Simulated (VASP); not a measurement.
# BP in VASP: single point with PBE

Aim: the single point of BP with PBE.

Program: VASP 6.6.1. These are calculated values, not measurements. Logs are shortened: lines on timing, memory, paths and dates and some standing lists are left out, and cuts for length are marked.

### 1 The cell of the first run

The cell holds a slab with vacuum, 8 atoms: a = 6.310 Å, b = 6.310 Å, c = 21.060 Å, α = 90.00°, β = 90.00°, γ = 120.00°.

### 2 Single point, PBE

File INCAR:

```
ALGO = Normal ; DIPOL = 0.5 0.5 0.662
EDIFF = 1E-6 ; ENCUT = 420
GGA = PE ; GGA_COMPAT = False
IDIPOL = 3 ; ISIF = 2
ISMEAR = 0 ; LASPH = True
LCHARG = False ; LDIPOL = True
LREAL = False ; LWAVE = False
NBANDS = 26 ; NELM = 120
NELMDL = -8 ; PREC = Accurate
SIGMA = 0.04
```

File KPOINTS:

```
k-points
0
Gamma
  6 6 1
```

File POSCAR:

```
BP
1.0
    0.0000000295      6.3100426063      0.0000000000
   -5.4646572108     -3.1550212776      0.0000000000
    0.0000000000      0.0000000000     21.0600000000
B P
4 4
Direct
    0.1666666667      0.3333333333      0.6616511949
    0.1667243318      0.8333698757      0.6616511148
    0.6666981280      0.3333386598      0.6616707847
    0.6667034350      0.8333125680      0.6616511224
    0.3333685494      0.1666818110      0.6616003457
    0.3333648898      0.6666719067      0.6615243490
    0.8333548611      0.1666658513      0.6616003388
    0.8333710223      0.6666682337      0.6616002213
```

Potentials or basis: VASP PAW PBE potentials, release 64 (B, P).

Started as:

```bash
> cat potpaw_PBE.64/B/POTCAR potpaw_PBE.64/P/POTCAR > POTCAR
> mpirun -np 1 vasp_std > vasp.out
```

OUTCAR:

```text
EDIFF = 1E-6
   ENCUT = 420
   GGA = PE
   ISIF = 2
   ISMEAR = 0
   LASPH = True
   LREAL = False
   NELM = 120
   NELMDL = -8
   PREC = Accurate

 ion  position               nearest neighbor table
   1  0.167  0.333  0.662-   7 1.82   6 1.82   5 1.82
   2  0.167  0.833  0.662-   5 1.82   6 1.82   8 1.82
   3  0.667  0.333  0.662-   7 1.82   8 1.82   5 1.82
   4  0.667  0.833  0.662-   8 1.82   6 1.82   7 1.82
   5  0.333  0.167  0.662-   2 1.82   3 1.82   1 1.82
   6  0.333  0.667  0.662-   2 1.82   4 1.82   1 1.82
   7  0.833  0.167  0.662-   1 1.82   3 1.82   4 1.82
   8  0.833  0.667  0.662-   4 1.82   3 1.82   2 1.82

  LATTYP: Found a hexagonal cell.
 ALAT       =     6.3100426063
 C/A-ratio  =     3.3375368938

  Lattice vectors:

 A1 = (   0.0000000295,   6.3100426063,   0.0000000000)
 A2 = (  -5.4646572108,  -3.1550212776,   0.0000000000)
 A3 = (   0.0000000000,   0.0000000000,  21.0600000000)

Analysis of symmetry for initial positions (statically):
=====================================================================
 Subroutine PRICEL returns:
 Original cell was already a primitive cell.

 Routine SETGRP: Setting up the symmetry group for a
 hexagonal supercell.

 Subroutine GETGRP returns: Found  3 space group operations
 (whereof  1 operations were pure point group operations)
 out of a pool of 24 trial point group operations.

The static configuration has the point symmetry C_1 .
 The point group associated with its full space group is C_3 .

Analysis of symmetry for dynamics (positions and initial velocities):
=====================================================================
 Subroutine PRICEL returns:
 Original cell was already a primitive cell.

 Routine SETGRP: Setting up the symmetry group for a
 hexagonal supercell.

 Subroutine GETGRP returns: Found  3 space group operations
 (whereof  1 operations were pure point group operations)
 out of a pool of 24 trial point group operations.

The dynamic configuration has the point symmetry C_1 .
 The point group associated with its full space group is C_3 .

 Subroutine INISYM returns: Found  3 space group operations
 (whereof  1 operations are pure point group operations),
 and found     1 'primitive' translations

----------------------------------------------------------------------------------------

                                     Primitive cell

  volume of cell :     726.1955

  direct lattice vectors                    reciprocal lattice vectors
     0.000000029  6.310042606  0.000000000    -0.091497047  0.158477536  0.000000000
    -5.464657211 -3.155021278  0.000000000    -0.182994095  0.000000001  0.000000000
     0.000000000  0.000000000 21.060000000     0.000000000  0.000000000  0.047483381

  length of vectors
     6.310042606  6.310042606 21.060000000     0.182994095  0.182994095  0.047483381

  position of ions in fractional coordinates (direct lattice)
     0.166666667  0.333333333  0.661651195
     0.166724332  0.833369876  0.661651115
     0.666698128  0.333338660  0.661670785
     0.666703435  0.833312568  0.661651122
     0.333368549  0.166681811  0.661600346
     0.333364890  0.666671907  0.661524349
     0.833354861  0.166665851  0.661600339
     0.833371022  0.666668234  0.661600221

  ion indices of the primitive-cell ions
   primitive index   ion index
                 1           1
                 2           2
                 3           3
                 4           4
                 5           5
                 6           6
                 7           7
                 8           8

----------------------------------------------------------------------------------------

 KPOINTS: k-points

Automatic generation of k-mesh.
 Grid dimensions read from file:
 generate k-points for:    6    6    1

 Generating k-lattice:

  Cartesian coordinates                     Fractional coordinates (reciprocal lattice)
    -0.015249508  0.026412923  0.000000000     0.166666667  0.000000000  0.000000000
    -0.030499016  0.000000000  0.000000000     0.000000000  0.166666667  0.000000000
     0.000000000  0.000000000  0.047483381     0.000000000  0.000000000  1.000000000

  Length of vectors
     0.030499016  0.030499016  0.047483381

  Shift w.r.t. Gamma in fractional coordinates (k-lattice)
     0.000000000  0.000000000  0.000000000

 Subroutine IBZKPT returns following result:
 ===========================================

 Found      8 irreducible k-points:

 Following reciprocal coordinates:
            Coordinates               Weight
  0.000000  0.000000  0.000000      1.000000
  0.166667  0.000000  0.000000      6.000000
  0.333333  0.000000  0.000000      6.000000
  0.500000 -0.000000  0.000000      3.000000
  0.166667  0.166667  0.000000      6.000000
  0.333333  0.166667  0.000000      6.000000
 -0.333333  0.500000  0.000000      6.000000
  0.333333  0.333333  0.000000      2.000000
   k-points           NKPTS =      8   k-points in BZ     NKDIM =      8   number of bands    NBANDS=     26
   number of dos      NEDOS =    301   number of ions     NIONS =      8
   total plane-waves  NPLWV = 254016
   dimension x,y,z NGX =    42 NGY =   42 NGZ =  144
   dimension x,y,z NGXF=    84 NGYF=   84 NGZF=  288
   ions per type =               4   4
   NGX,Y,Z   is equivalent  to a cutoff of  11.07, 11.07, 11.37 a.u.
   NGXF,Y,Z  is equivalent  to a cutoff of  22.13, 22.13, 22.73 a.u.
 SYSTEM =  unknown system
   PREC   = accura    normal or accurate (medium, high low for compatibility)
   ISTART =      0    job   : 0-new  1-cont  2-samecut
   ICHARG =      2    charge: 1-file 2-atom 10-const
   ISPIN  =      1    spin polarized calculation?
   LNONCOLLINEAR =      F non collinear calculations
   LSORBIT =      F    spin-orbit coupling
   LASPH  =      T    aspherical Exc in radial PAW
   ENCUT  =  420.0 eV  30.87 Ry    5.56 a.u.  10.54 10.54 35.19*2*pi/ulx,y,z
   NELM   =    120;   NELMIN=  2; NELMDL= -8     # of ELM steps
   EDIFF  = 0.1E-05   stopping-criterion for ELM
   LREAL  =      F    real-space projection
[... 7 lines left out ...]
   TEBEG  =    0.0;   TEEND  =   0.0 temperature during run
   PSTRESS=    0.0 pullay stress
   NELECT =      32.0000    total number of electrons
   NUPDOWN=      -1.0000    fix difference up-down
   EMIN   =  10.00;   EMAX   =-10.00  energy-range for DOS
   EFERMI =   0.00;   METHOD = LEGACY
   ISMEAR =     0;   SIGMA  =   0.04  broadening in eV -4-tet -1-fermi 0-gaus
   EFERMI_NEDOS =   21; number of points for ismear=-14 and -15
   IALGO  =     38    algorithm
   IMIX   =      4    mixing-type and parameters
     AMIX     =   0.40;   BMIX     =  1.00
     AMIX_MAG =   1.60;   BMIX_MAG =  1.00
  volume/ion in A,a.u.               =      90.77       612.58
  Fermi-wavevector in a.u.,A,eV,Ry     =   0.578238  1.092712  4.549240  0.334360
  Thomas-Fermi vector in A             =   1.621464
   LORBIT       =      0    0 simple, 1 ext, 2 COOP (PROOUT), +10 PAW based schemes
   GGA     = PE    functional components
   LHFCALC =     F    Hartree Fock is set to
   AEXX    =    0.0000 exact exchange contribution
   IVDW    =     0    specifies the selected vdW correction
   LEPSILON=     F    determine dielectric tensor
   LRPA    =     F    only Hartree local field effects (RPA)
 non-spin polarized calculation
 Gauss-broadening in eV      SIGMA  =   0.04
  energy-cutoff  :      420.00
  volume of cell :      726.20
 maximum number of plane-waves:     14252
   NGX = 21   NGY = 21   NGZ = 71

 dipolmoment           0.000000      0.000000     -0.000001 electrons x Angstroem

 number of electron      32.0000006 magnetization

 dipolmoment           0.000000      0.000000      0.000167 electrons x Angstroem

 Free energy of the ion-electron system (eV)
  ---------------------------------------------------
  ext. energy  EPLUGINS =         0.00000000
  ---------------------------------------------------
  free energy    TOTEN  =       -48.54491746 eV

  energy without entropy =      -48.54491746  energy(sigma->0) =      -48.54491746

 E-fermi :  -3.2710     XC(G=0):  -2.0627

 val. band max:       -3.4760072966   @ k =   0.3333   0.3333   0.0000
 cond. band min:      -2.6294748060   @ k =   0.3333   0.3333   0.0000
 fundamental gap:      0.8465324906
 Fermi energy:        -3.2709955499

 k-point     1 :       0.0000    0.0000    0.0000
  band No.  band energies     occupation
      1     -17.4453      2.00000
      2     -14.4977      2.00000
      3     -14.4977      2.00000
      4     -14.4975      2.00000
      5     -11.9915      2.00000
      6     -11.9914      2.00000
[... 18 lines left out ...]
     25       1.3413      0.00000
     26       1.3413      0.00000

 k-point     2 :       0.1667    0.0000    0.0000
  band No.  band energies     occupation
      1     -17.3353      2.00000
      2     -14.9635      2.00000
      3     -14.5662      2.00000
      4     -14.5661      2.00000
      5     -11.7511      2.00000
      6     -11.7509      2.00000
[... 18 lines left out ...]
     25       1.4720      0.00000
     26       1.7919      0.00000

 k-point     3 :       0.3333    0.0000    0.0000
  band No.  band energies     occupation
      1     -17.0080      2.00000
      2     -15.7607      2.00000
      3     -14.6846      2.00000
      4     -14.6845      2.00000
      5     -11.1717      2.00000
      6     -11.1714      2.00000
[... 18 lines left out ...]
     25       1.8807      0.00000
     26       2.2049      0.00000

 k-point     4 :       0.5000   -0.0000    0.0000
  band No.  band energies     occupation
      1     -16.4738      2.00000
      2     -16.4737      2.00000
      3     -14.7369      2.00000
      4     -14.7368      2.00000
      5     -10.7464      2.00000
      6     -10.7461      2.00000
[... 18 lines left out ...]
     25       2.8309      0.00000
     26       2.8551      0.00000

 k-point     5 :       0.1667    0.1667    0.0000
  band No.  band energies     occupation
      1     -17.1166      2.00000
      2     -15.2859      2.00000
      3     -15.2858      2.00000
      4     -14.2376      2.00000
      5     -11.7658      2.00000
      6     -10.6851      2.00000
[... 18 lines left out ...]
     25       1.7453      0.00000
     26       2.0625      0.00000

 k-point     6 :       0.3333    0.1667    0.0000
  band No.  band energies     occupation
      1     -16.6852      2.00000
      2     -16.0584      2.00000
      3     -15.4601      2.00000
      4     -14.0910      2.00000
      5     -11.4365      2.00000
      6      -9.9955      2.00000
[... 18 lines left out ...]
     25       2.2725      0.00000
     26       2.5310      0.00000

 k-point     7 :      -0.3333    0.5000    0.0000
  band No.  band energies     occupation
      1     -16.6852      2.00000
      2     -16.0584      2.00000
      3     -15.4601      2.00000
      4     -14.0910      2.00000
      5     -11.4365      2.00000
      6      -9.9955      2.00000
[... 18 lines left out ...]
     25       2.2725      0.00000
     26       2.5310      0.00000

 k-point     8 :       0.3333    0.3333    0.0000
  band No.  band energies     occupation
      1     -16.1595      2.00000
      2     -16.1594      2.00000
      3     -16.1593      2.00000
      4     -13.8113      2.00000
      5     -11.4965      2.00000
      6      -9.9762      2.00000
[... 18 lines left out ...]
     25       1.9529      0.00000
     26       1.9529      0.00000

------------------------ aborting loop because EDIFF is reached ----------------------------------------

 vacuum level on the upper side and lower side of the slab       (xc-potential included)        -0.165        -0.167

  FORCE on cell =-STRESS in cart. coord.  units (eV):
  Direction    XX          YY          ZZ          XY          YZ          ZX
  --------------------------------------------------------------------------------------
  -------------------------------------------------------------------------------------
  Total        7.8175827      7.8175827     -0.0175551      0.0000001     -0.0000000     -0.0000000
  in kB       17.2476323     17.2476323     -0.0387312      0.0000001     -0.0000000     -0.0000000
  external PRESSURE =      11.4855111 kB  Pullay stress =       0.0000000 kB

 VOLUME and BASIS-vectors are now :
 -----------------------------------------------------------------------------
  energy-cutoff  :      420.00
  volume of cell :      726.20
      direct lattice vectors                 reciprocal lattice vectors
     0.000000029  6.310042606  0.000000000    -0.091497047  0.158477536  0.000000000
    -5.464657211 -3.155021278  0.000000000    -0.182994095  0.000000001  0.000000000
     0.000000000  0.000000000 21.060000000     0.000000000  0.000000000  0.047483381

 POSITION                                       TOTAL-FORCE (eV/Angst)
 -----------------------------------------------------------------------------------
     -1.82155      0.00000     13.93437        -0.000997      0.003856     -0.003322
     -4.55408     -1.57726     13.93437         0.003838     -0.001064     -0.003322
     -1.82158      3.15520     13.93479        -0.000000      0.000000     -0.004356
     -4.55377      1.57781     13.93437        -0.002840     -0.002792     -0.003322
     -0.91086      1.57769     13.93330        -0.002275     -0.002098      0.003105
     -3.64313      0.00018     13.93170        -0.000000      0.000000      0.005010
     -0.91077      4.73267     13.93330         0.002954     -0.000921      0.003105
     -3.64311      3.15525     13.93330        -0.000679      0.003019      0.003105
 -----------------------------------------------------------------------------------
    total drift:                               -0.000347     -0.000093      0.000096

  FREE ENERGIE OF THE ION-ELECTRON SYSTEM (eV)
  ---------------------------------------------------
  free  energy   TOTEN  =       -48.5449174602 eV

  energy  without entropy=      -48.5449174602  energy(sigma->0) =      -48.54491746

 vacuum level on the upper side and lower side of the slab         1.460         1.458
```

Wall time 6.9 min (1 thread of Intel Xeon 8259CL, shared host); peak memory 0.58 GiB.

What came out:

```
Free energy            : -48.5449 eV
Largest force          : 0.005 eV/Å
Band gap on the k mesh : 0.85 eV
```

Forces in eV/Å, atoms in the order of the input:
```
B   -0.001  0.004 -0.003
B    0.004 -0.001 -0.003
B    0.000  0.000 -0.004
B   -0.003 -0.003 -0.003
P   -0.002 -0.002  0.003
P    0.000  0.000  0.005
P    0.003 -0.001  0.003
P   -0.001  0.003  0.003
```
